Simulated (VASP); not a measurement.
**LiSc (CsCl type): electric field gradients with PBE**

The system is LiSc (CsCl type).

```
CELL_PARAMETERS angstrom
3.43537 0.00000 0.00000
0.00000 3.43537 0.00000
0.00000 0.00000 3.59111
ATOMIC_POSITIONS crystal
Li 0.00000 0.00000 0.00000
Sc 0.50000 0.50000 0.50000
```

This cell differs from its parent crystal: z stretched by +3 % at fixed volume.

```yaml
Program: VASP 6.6.1
Task: electric field gradients
Functional: PBE
Potentials_or_basis: VASP PAW PBE potentials, release 64 (Li_sv, Sc_sv)
Cutoff: 520 eV
k_mesh: 11 × 11 × 11
Occupations: fermi-dirac, width 0.05 eV
Spin: no spin polarisation
Dipole_correction: no
Further_INCAR_settings: ALGO = Normal; EDIFF = 1e-08; NBANDS = 14
```

The band gap on the k mesh is zero (bands 7 and 8 overlap by 0.79 eV) and the largest electric field gradient by atom is Li -0.0; Sc -2.1 V/Å².

Levels at points of the mesh, in eV from the Fermi level:
| k point | band 5 | band 6 | band 7 | band 8 | band 9 | band 10 |
| --- | --- | --- | --- | --- | --- | --- |
| (0.00, 0.00, 0.00) | -28.55 | -4.54 | 0.00 | 0.00 | 2.46 | 2.46 |

Electric field gradients, principal values (V/Å²):
```tsv
atom	least	middle	greatest (by size)
1 Li	0.001	0.001	-0.002
2 Sc	1.050	1.050	-2.101
```

It took 51 s on 1 thread of Intel(R) Xeon(R) Platinum 8488C (Sapphire Rapids), on a shared host, peak memory 0.21 GiB.

Caveat: without QUAD_EFG the Cq values of the log hold for a quadrupole moment of 1 mb, not for the nuclei.
